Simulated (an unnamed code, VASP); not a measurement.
**CdS in VASP and in the unnamed code**

```xyz
2
Lattice="0.0000 2.8782 2.8782 2.8782 0.0000 2.8782 2.8782 2.8782 0.0000" Properties=species:S:1:pos:R:3 pbc="T T T"
Cd    0.0000    0.0000    0.0000
S     1.4391    1.4391    1.4391
```

Alike in both runs: functional LDA; k mesh 8 × 8 × 8; occupations gaussian, width 0.02 eV; no spin polarisation.

The unnamed code relaxed the structure, and its values are those at the end. VASP's run is a single point on that final structure, the one shown.

|  | VASP | unnamed code |
| --- | --- | --- |
| version | VASP 6.6.1 | unnamed code |
| potentials or method | VASP PAW LDA potentials, release 64 (Cd, S), cutoff 500 eV | scalar-relativistic, plane waves, PAW |
| valence electrons in the cell | 18 | 26 |

```tsv
	VASP	unnamed code	unnamed code less VASP
gap on the k mesh at the Fermi level (eV)	0.98	0.95	-0.030
least direct gap on the mesh (eV)	0.98	0.95	-0.030
pressure (GPa)	0.6	0.0	-0.54
```

LDA's correlation is that of Perdew and Zunger in VASP and of Perdew and Wang (1992) in the unnamed code. VASP's potentials hold 18 valence electrons a cell and the unnamed code's 26, so a difference there can come from the potentials and not from the codes.

Time and hardware:

|  | VASP | unnamed code |
| --- | --- | --- |
| wall time | not given | 0.84 s |
| run on | 1 core | 4 threads |
| processor | Intel Xeon Platinum 8259CL (Skylake/Cascade Lake) | AMD EPYC 9R45 (Zen 5) |
| launch command | `mpirun -np 1 vasp_std > vasp.out` | `dft run input.yaml --threads 4 --pin off --max-ram 10240MiB --backend cpu --events-out ev --progress --plain --runs-dir out` |

Each time is that of a single run on a shared host, so it is rough. The unnamed code's time covers its whole relaxation, of 3 steps. The unnamed code was a development build.
